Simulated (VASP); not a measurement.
Runs of VASP 6.6.1 on Sb. The structure is that of space group Pm-3m (No. 221), or close to it. The cells are those of the table. This isn't the form of Sb at room conditions, which is rhombohedral.

```csv
task,cell,cutoff (eV),gap on the mesh (eV),pressure (GPa)
single point,"a = 3.128, b = 3.128, c = 3.160 Å, 1 atom",500,none,-3.8
single point,"a = 3.160, b = 3.160, c = 3.128 Å, 1 atom",500,none,-4.2
single point,"a = 3.160, b = 3.160, c = 3.097 Å, 1 atom",500,none,-3.8
electric field gradients,"a = 3.160 Å, angles 88.8°, 1 atom",400,none,(a)
electric field gradients,"a = 3.223, b = 3.223, c = 3.160 Å, 1 atom",400,none,-6.0
```

Alike in all rows: level PBEsol; potentials or basis VASP PAW PBE potentials, release 64 (Sb); no spin polarisation; k mesh 12 × 12 × 12; smearing fermi-dirac 0.08 eV.

**Question.** Estimate the missing entries.

**Answer.** (a) -4.6.

Caveats: the cell stands under tension; the PAW data sets were made with another functional, which shifts forces and pressure a little; spin-orbit coupling is left out, which moves the levels of the heavy elements; an odd number of electrons without spin polarisation forces a metal; a magnetic or distorted state may lie lower.

A k mesh can miss the band edges, and the runs leave out spin-orbit coupling on Sb.

A gap of «none» marks levels without a gap at the run's occupations.

Time and hardware: 5 timed runs behind this took 12 to 16 s of wall time each (median 13 s), on one MPI rank of Intel Xeon (Emerald Rapids) or Intel Xeon 8481C. Launch command: `mpirun -np 1 vasp_std > vasp.out`. The hosts were shared, so the times are rough.
